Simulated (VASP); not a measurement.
# NiSeS in VASP: notebook

NiSeS is run at these levels: PBE; tasks: single point.

Program: VASP 6.6.1. These are calculated values, not measurements. Logs are shortened: lines on timing, memory, paths and dates and some standing lists are left out, and cuts for length are marked.

### Step 1. The cell of the first run

The cell holds a slab with vacuum, 3 atoms: a = 3.490 Å, b = 3.490 Å, c = 29.919 Å, α = 90.00°, β = 90.00°, γ = 120.00°.

### Step 2. Single point, PBE

The input, INCAR:

```
SYSTEM = NiSeS
ALGO = Normal
DIPOL = 0.5 0.5 0.301
EDIFF = 1E-6
ENCUT = 520
GGA = PE
GGA_COMPAT = .FALSE.
IDIPOL = 3
ISIF = 2
ISMEAR = 1
LASPH = .TRUE.
LCHARG = .FALSE.
LDIPOL = .TRUE.
LREAL = .FALSE.
LWAVE = .FALSE.
NBANDS = 18
NELM = 120
NELMDL = -8
PREC = Accurate
SIGMA = 0.5
```

The input, KPOINTS:

```
k-points
0
G
  6 6 1
  0 0 0
```

The input, POSCAR:

```
NiSeS
1.0
    3.4900518058      0.0000000000      0.0000000000
   -1.7450259029      3.0224735243      0.0000000000
    0.0000000000      0.0000000000     29.9193342808
Ni S Se
1 1 1
Direct
    0.3333333333      0.6666666667      0.3034156851
    0.6666666667      0.3333333333      0.3389171036
    0.6666666667      0.3333333333      0.2600937073
```

Potentials or basis: VASP PAW PBE potentials, release 64 (Ni, S, Se).

Started as:

```bash
cat potpaw_PBE.64/Ni/POTCAR potpaw_PBE.64/S/POTCAR potpaw_PBE.64/Se/POTCAR > POTCAR
mpirun -np 1 vasp_std > vasp.out
```

OUTCAR:

```text
SYSTEM = NiSeS
   EDIFF = 1E-6
   ENCUT = 520
   GGA = PE
   ISIF = 2
   ISMEAR = 1
   LASPH = .TRUE.
   LREAL = .FALSE.
   NELM = 120
   NELMDL = -8
   PREC = Accurate

 ion  position               nearest neighbor table
   1  0.333  0.667  0.303-   2 2.28   2 2.28   2 2.28   3 2.40   3 2.40   3 2.40
   2  0.667  0.333  0.339-   1 2.28   1 2.28   1 2.28   3 2.36
   3  0.667  0.333  0.260-   2 2.36   1 2.40   1 2.40   1 2.40

  LATTYP: Found a hexagonal cell.
 ALAT       =     3.4900518058
 C/A-ratio  =     8.5727478976

  Lattice vectors:

 A1 = (   3.4900518058,   0.0000000000,   0.0000000000)
 A2 = (  -1.7450259029,   3.0224735243,   0.0000000000)
 A3 = (   0.0000000000,   0.0000000000,  29.9193342808)

Analysis of symmetry for initial positions (statically):
=====================================================================
 Subroutine PRICEL returns:
 Original cell was already a primitive cell.

 Routine SETGRP: Setting up the symmetry group for a
 hexagonal supercell.

 Subroutine GETGRP returns: Found  6 space group operations
 (whereof  6 operations were pure point group operations)
 out of a pool of 24 trial point group operations.

The static configuration has the point symmetry C_3v.

Analysis of symmetry for dynamics (positions and initial velocities):
=====================================================================
 Subroutine PRICEL returns:
 Original cell was already a primitive cell.

 Routine SETGRP: Setting up the symmetry group for a
 hexagonal supercell.

 Subroutine GETGRP returns: Found  6 space group operations
 (whereof  6 operations were pure point group operations)
 out of a pool of 24 trial point group operations.

The dynamic configuration has the point symmetry C_3v.

 Subroutine INISYM returns: Found  6 space group operations
 (whereof  6 operations are pure point group operations),
 and found     1 'primitive' translations

----------------------------------------------------------------------------------------

                                     Primitive cell

  volume of cell :     315.6068

  direct lattice vectors                    reciprocal lattice vectors
     3.490051806  0.000000000  0.000000000     0.286528698  0.165427421  0.000000000
    -1.745025903  3.022473524  0.000000000     0.000000000  0.330854842  0.000000000
     0.000000000  0.000000000 29.919334281     0.000000000  0.000000000  0.033423204

  length of vectors
     3.490051806  3.490051806 29.919334281     0.330854842  0.330854842  0.033423204

  position of ions in fractional coordinates (direct lattice)
     0.333333333  0.666666667  0.303415685
     0.666666667  0.333333333  0.338917104
     0.666666667  0.333333333  0.260093707

  ion indices of the primitive-cell ions
   primitive index   ion index
                 1           1
                 2           2
                 3           3

----------------------------------------------------------------------------------------

 KPOINTS: k-points

Automatic generation of k-mesh.
 Grid dimensions read from file:
 generate k-points for:    6    6    1

 Generating k-lattice:

  Cartesian coordinates                     Fractional coordinates (reciprocal lattice)
     0.047754783  0.027571237  0.000000000     0.166666667  0.000000000  0.000000000
     0.000000000  0.055142474  0.000000000     0.000000000  0.166666667  0.000000000
     0.000000000  0.000000000  0.033423204     0.000000000  0.000000000  1.000000000

  Length of vectors
     0.055142474  0.055142474  0.033423204

  Shift w.r.t. Gamma in fractional coordinates (k-lattice)
     0.000000000  0.000000000  0.000000000

 Subroutine IBZKPT returns following result:
 ===========================================

 Found      7 irreducible k-points:

 Following reciprocal coordinates:
            Coordinates               Weight
  0.000000  0.000000  0.000000      1.000000
  0.166667  0.000000  0.000000      6.000000
  0.333333  0.000000  0.000000      6.000000
  0.500000  0.000000  0.000000      3.000000
  0.166667  0.166667  0.000000      6.000000
  0.333333  0.166667  0.000000     12.000000
  0.333333  0.333333  0.000000      2.000000
   k-points           NKPTS =      7   k-points in BZ     NKDIM =      7   number of bands    NBANDS=     18
   number of dos      NEDOS =    301   number of ions     NIONS =      3
   total plane-waves  NPLWV = 175616
   dimension x,y,z NGX =    28 NGY =   28 NGZ =  224
   dimension x,y,z NGXF=    56 NGYF=   56 NGZF=  448
   ions per type =               1   1   1
   NGX,Y,Z   is equivalent  to a cutoff of  13.34, 13.34, 12.45 a.u.
   NGXF,Y,Z  is equivalent  to a cutoff of  26.68, 26.68, 24.89 a.u.
 SYSTEM =  NiSeS
   PREC   = accura    normal or accurate (medium, high low for compatibility)
   ISTART =      0    job   : 0-new  1-cont  2-samecut
   ICHARG =      2    charge: 1-file 2-atom 10-const
   ISPIN  =      1    spin polarized calculation?
   LNONCOLLINEAR =      F non collinear calculations
   LSORBIT =      F    spin-orbit coupling
   LASPH  =      T    aspherical Exc in radial PAW
   ENCUT  =  520.0 eV  38.22 Ry    6.18 a.u.   6.49  6.49 55.63*2*pi/ulx,y,z
   NELM   =    120;   NELMIN=  2; NELMDL= -8     # of ELM steps
   EDIFF  = 0.1E-05   stopping-criterion for ELM
   LREAL  =      F    real-space projection
   EDIFFG = 0.1E-04   stopping-criterion for IOM
   NSW    =      0    number of steps for IOM
   IBRION =     -1    ionic relax: 0-MD 1-quasi-New 2-CG
   NFREE  =      0    steps in history (QN), initial steepest desc. (CG)
   ISIF   =      2    stress and relaxation
   ISYM   =      2    0-nonsym 1-usesym 2-fastsym
   POTIM  = 0.5000    time-step for ionic-motion
   TEBEG  =    0.0;   TEEND  =   0.0 temperature during run
   PSTRESS=    0.0 pullay stress
   NELECT =      22.0000    total number of electrons
   NUPDOWN=      -1.0000    fix difference up-down
   EMIN   =  10.00;   EMAX   =-10.00  energy-range for DOS
   EFERMI =   0.00;   METHOD = LEGACY
   ISMEAR =     1;   SIGMA  =   0.50  broadening in eV -4-tet -1-fermi 0-gaus
   EFERMI_NEDOS =   21; number of points for ismear=-14 and -15
   IALGO  =     38    algorithm
   IMIX   =      4    mixing-type and parameters
     AMIX     =   0.40;   BMIX     =  1.00
     AMIX_MAG =   1.60;   BMIX_MAG =  1.00
  volume/ion in A,a.u.               =     105.20       709.94
  Fermi-wavevector in a.u.,A,eV,Ry     =   0.673752  1.273207  6.176259  0.453942
  Thomas-Fermi vector in A             =   1.750266
   LORBIT       =      0    0 simple, 1 ext, 2 COOP (PROOUT), +10 PAW based schemes
   GGA     = PE    functional components
   LHFCALC =     F    Hartree Fock is set to
   AEXX    =    0.0000 exact exchange contribution
   IVDW    =     0    specifies the selected vdW correction
   LEPSILON=     F    determine dielectric tensor
   LRPA    =     F    only Hartree local field effects (RPA)
 non-spin polarized calculation
 Methfessel and Paxton  Order N= 1 SIGMA  =   0.50
  energy-cutoff  :      520.00
  volume of cell :      315.61
 maximum number of plane-waves:      8607
 NGX is ok and might be reduce to    28
   NGX = 13   NGY = 13   NGZ =111

 dipolmoment           0.000000      0.000000     -0.000000 electrons x Angstroem

 number of electron      21.9999989 magnetization

 dipolmoment           0.000000      0.000000      0.035086 electrons x Angstroem

 Free energy of the ion-electron system (eV)
  ---------------------------------------------------
  ext. energy  EPLUGINS =         0.00000000
  ---------------------------------------------------
  free energy    TOTEN  =       -13.24979989 eV

  energy without entropy =      -13.26542108  energy(sigma->0) =      -13.25500695

 E-fermi :  -2.4084     XC(G=0):  -2.1928

 val. band max:       -2.4597912989   @ k =   0.3333   0.3333   0.0000
 cond. band min:      -2.1697345774   @ k =   0.1667   0.0000   0.0000
 fundamental gap:      0.2900567215
 Fermi energy:        -2.4084319492

 k-point     1 :       0.0000    0.0000    0.0000
  band No.  band energies     occupation
      1     -18.7488      2.00000
      2     -15.5217      2.00000
      3      -8.6894      2.00000
      4      -6.9329      2.00000
      5      -6.9329      2.00000
      6      -5.5429      2.00000
      7      -5.5429      2.00000
      8      -4.2600      2.00000
      9      -2.6939      1.81305
     10      -2.0612      0.08408
     11      -2.0612      0.08408
     12      -1.7629     -0.06968
     13      -1.7629     -0.06968
     14       0.6998     -0.00000
     15       1.0878     -0.00000
     16       1.6355     -0.00000
     17       1.7590     -0.00000
     18       2.2660     -0.00000

 k-point     2 :       0.1667    0.0000    0.0000
  band No.  band energies     occupation
      1     -18.5231      2.00000
      2     -15.3378      2.00000
      3      -8.5006      2.00000
      4      -7.5251      2.00000
      5      -6.8358      2.00000
      6      -5.8157      2.00000
      7      -5.7295      2.00000
      8      -4.4077      2.00000
      9      -3.0247      2.07090
     10      -2.9623      2.06600
     11      -2.5949      1.58507
     12      -2.1697      0.28514
     13      -1.7005     -0.06236
     14       1.4610     -0.00000
     15       1.9953     -0.00000
     16       2.0700     -0.00000
     17       2.2039     -0.00000
     18       2.7242     -0.00000

 k-point     3 :       0.3333    0.0000    0.0000
  band No.  band energies     occupation
      1     -18.0081      2.00000
      2     -14.9190      2.00000
      3      -8.9289      2.00000
      4      -7.8928      2.00000
      5      -6.6229      2.00000
      6      -6.6127      2.00000
      7      -6.0397      2.00000
      8      -4.7799      2.00000
      9      -4.0126      2.00006
     10      -3.8102      2.00054
     11      -3.4836      2.00955
     12      -1.5911     -0.04294
     13      -1.4011     -0.01525
     14       1.8460     -0.00000
     15       2.4584     -0.00000
     16       3.1596     -0.00000
     17       3.4902     -0.00000
     18       3.8322     -0.00000

 k-point     4 :       0.5000    0.0000    0.0000
  band No.  band energies     occupation
      1     -17.7067      2.00000
      2     -14.6745      2.00000
      3      -9.5662      2.00000
      4      -7.6710      2.00000
      5      -7.1164      2.00000
      6      -6.5299      2.00000
      7      -6.1323      2.00000
      8      -4.8244      2.00000
      9      -4.3232      2.00000
     10      -4.1735      2.00001
     11      -3.8915      2.00023
     12      -1.5494     -0.03554
     13      -0.8688     -0.00012
     14       1.5463     -0.00000
     15       2.3423     -0.00000
     16       3.9244     -0.00000
     17       4.6248     -0.00000
     18       4.8881     -0.00000

 k-point     5 :       0.1667    0.1667    0.0000
  band No.  band energies     occupation
      1     -18.1483      2.00000
      2     -15.0322      2.00000
      3      -8.5331      2.00000
      4      -7.9373      2.00000
      5      -6.8592      2.00000
      6      -6.3737      2.00000
      7      -5.9468      2.00000
      8      -4.7050      2.00000
      9      -3.8039      2.00057
     10      -3.6949      2.00166
     11      -3.3305      2.02559
     12      -2.0587      0.08064
     13      -1.4458     -0.02020
     14       2.1844     -0.00000
     15       2.8482     -0.00000
     16       3.0626     -0.00000
     17       3.4782     -0.00000
     18       3.6067     -0.00000

 k-point     6 :       0.3333    0.1667    0.0000
  band No.  band energies     occupation
      1     -17.7164      2.00000
      2     -14.6790      2.00000
      3      -9.1784      2.00000
      4      -7.6623      2.00000
      5      -7.1455      2.00000
      6      -7.0266      2.00000
      7      -6.1260      2.00000
      8      -4.8814      2.00000
      9      -4.4772      2.00000
     10      -4.3256      2.00000
     11      -3.6172      2.00332
     12      -2.1104      0.16355
     13      -0.8954     -0.00016
     14       2.3618     -0.00000
     15       3.5017     -0.00000
     16       4.1818     -0.00000
     17       4.6253     -0.00000
     18       4.8177     -0.00000

 k-point     7 :       0.3333    0.3333    0.0000
  band No.  band energies     occupation
      1     -17.5651      2.00000
      2     -14.5512      2.00000
      3      -8.7291      2.00000
      4      -8.1955      2.00000
      5      -7.4824      2.00000
      6      -7.3228      2.00000
      7      -6.0472      2.00000
      8      -4.7629      2.00000
      9      -4.7360      2.00000
     10      -4.7181      2.00000
     11      -3.5882      2.00424
     12      -2.4598      1.17284
     13      -0.6864     -0.00001
     14       2.9306     -0.00000
     15       3.2763     -0.00000
     16       5.6875     -0.00000
     17       5.8558     -0.00000
     18       5.8932     -0.00000

------------------------ aborting loop because EDIFF is reached ----------------------------------------

 vacuum level on the upper side and lower side of the slab       (xc-potential included)         0.286        -0.305

  FORCE on cell =-STRESS in cart. coord.  units (eV):
  Direction    XX          YY          ZZ          XY          YZ          ZX
  --------------------------------------------------------------------------------------
  -------------------------------------------------------------------------------------
  Total        0.6914449      0.6914449      0.6566720     -0.0000000     -0.0000000      0.0000000
  in kB        3.5101191      3.5101191      3.3335945     -0.0000000     -0.0000000      0.0000000
  external PRESSURE =       3.4512776 kB  Pullay stress =       0.0000000 kB

 VOLUME and BASIS-vectors are now :
 -----------------------------------------------------------------------------
  energy-cutoff  :      520.00
  volume of cell :      315.61
      direct lattice vectors                 reciprocal lattice vectors
     3.490051806  0.000000000  0.000000000     0.286528698  0.165427421  0.000000000
    -1.745025903  3.022473524  0.000000000     0.000000000  0.330854842  0.000000000
     0.000000000  0.000000000 29.919334281     0.000000000  0.000000000  0.033423204

 POSITION                                       TOTAL-FORCE (eV/Angst)
 -----------------------------------------------------------------------------------
     -0.00000      2.01498      9.07800        -0.000000     -0.000000      0.116097
      1.74503      1.00749     10.14017         0.000000      0.000000      0.218393
      1.74503      1.00749      7.78183         0.000000      0.000000     -0.334490
 -----------------------------------------------------------------------------------
    total drift:                               -0.000002      0.000001     -0.000594

  FREE ENERGIE OF THE ION-ELECTRON SYSTEM (eV)
  ---------------------------------------------------
  free  energy   TOTEN  =       -13.2497998864 eV

  energy  without entropy=      -13.2654210827  energy(sigma->0) =      -13.25500695

 vacuum level on the upper side and lower side of the slab         2.051         1.449
```

Run time: 2.4 min. Hardware: 1 thread of Intel Xeon 8481C, shared host; peak memory 0.45 GiB.

Results:

| Quantity | Value |
| --- | --- |
| Free energy | -13.2498 eV |
| Largest force | 0.334 eV/Å |
| Band gap on the k mesh | zero (bands 11 and 12 overlap by 0.40 eV) |

Forces in eV/Å, atoms in the order of the input:
```
Ni   0.000  0.000  0.116
S    0.000  0.000  0.218
Se   0.000  0.000 -0.334
```

Caveat: the run has no spin polarisation. With open d or f shells a metallic result of PBE can be an artefact of self-interaction; +U or a hybrid may open a gap.

[end of part 1 of 2]

The gap in the log of VASP goes by the Fermi energy; the results here count the filled bands.